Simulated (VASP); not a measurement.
TiH3Pt3, 7 atoms in the cell. It takes space group Pm-3m (No. 221, cubic). Conventional cell: a = 4.120 Å, b = 4.120 Å, c = 4.120 Å, α = 90.00°, β = 90.00°, γ = 90.00°. Within 2.7 Å of Ti (site symmetry m-3m) lie 6 H at 2.06 Å. Pt (site symmetry 4/mmm) has 4 H at 2.06 Å within 2.7 Å. H (site symmetry 4/mmm) has 2 Ti at 2.06 Å and 4 Pt at 2.06 Å within 2.7 Å. 

```yaml
Program: VASP 6.6.1
Task: single point
Functional: PBE
Potentials_or_basis: VASP PAW PBE potentials, release 64 (Ti_sv, Pt, H)
Cutoff: 520 eV
k_mesh: 8 × 8 × 8
Occupations: gaussian, width 0.1 eV
Spin: no spin polarisation
Dipole_correction: no
Further_INCAR_settings: ALGO = Normal; EDIFF = 1e-06; NBANDS = 32
```

Potentials or basis: VASP PAW PBE potentials, release 64 (Ti_sv, Pt, H).

The run is started by

```console
$ cat potpaw_PBE.64/Ti_sv/POTCAR potpaw_PBE.64/Pt/POTCAR potpaw_PBE.64/H/POTCAR > POTCAR
$ mpirun -np 1 vasp_std > vasp.out
```

Hardware: 1 thread of Intel(R) Xeon(R) Platinum 8259CL CPU @ 2.50GHz (Skylake/Cascade Lake) (shared host).

Estimate the wall time of this run.

Wall time 64 s on 1 thread of Intel(R) Xeon(R) Platinum 8259CL CPU @ 2.50GHz (Skylake/Cascade Lake) (shared host), peak memory 0.22 GiB. Counts: scf iterations 14, k points 35.
